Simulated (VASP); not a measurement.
Mg3BiSb:

```xyz
5
Lattice="4.6161 0.0000 0.0000 -2.3081 3.9977 0.0000 0.0000 0.0000 7.3220" Properties=species:S:1:pos:R:3 pbc="T T T"
Mg    0.0000    0.0000    0.0365
Mg    0.0000    2.6651    2.6679
Mg    2.3081    1.3326    4.5916
Sb    2.3081    1.3326    1.6699
Bi    0.0000    2.6651    5.6782
```

Base run:

| Item | Value |
| --- | --- |
| Program | VASP 6.6.1 |
| Functional | PBE |
| Potentials or basis | VASP PAW PBE potentials, release 64 (Mg, Sb, Bi_d) |
| Cutoff | 520 eV |
| k mesh | 6 × 6 × 4 |
| Occupations | fermi-dirac, width 0.02 eV |
| Spin | no spin polarisation |

Its results: band gap on the k mesh 0.20 eV (least direct gap 0.44 eV); pressure 0.9 GPa; largest force 0.179 eV/Å.

**Question.** The run is repeated on the same cell with these changes: functional from PBE to r2SCAN; further incar settings from ALGO = Normal; EDIFF = 1e-06; NBANDS = 21 to ALGO = Normal; EDIFF = 1e-07; NBANDS = 21. What comes out?

**Answer.** Band gap on the k mesh 0.54 eV (least direct gap 1.01 eV); pressure -0.1 GPa; largest force 0.016 eV/Å.

Caveats: spin-orbit coupling is left out, which moves the levels of the heavy elements; the PAW data sets were made with another functional, which shifts forces and pressure a little (at least some runs).

A k mesh can miss the band edges.

Wall times with 5 atoms in the input: PBE single point, 51 s; r2SCAN single point, 7.3 min. They ran on one MPI rank of virtual AMD Turin. Launch command: `mpirun -np 1 vasp_std > vasp.out`. This isn't a like-for-like benchmark. The hosts were shared with other jobs.
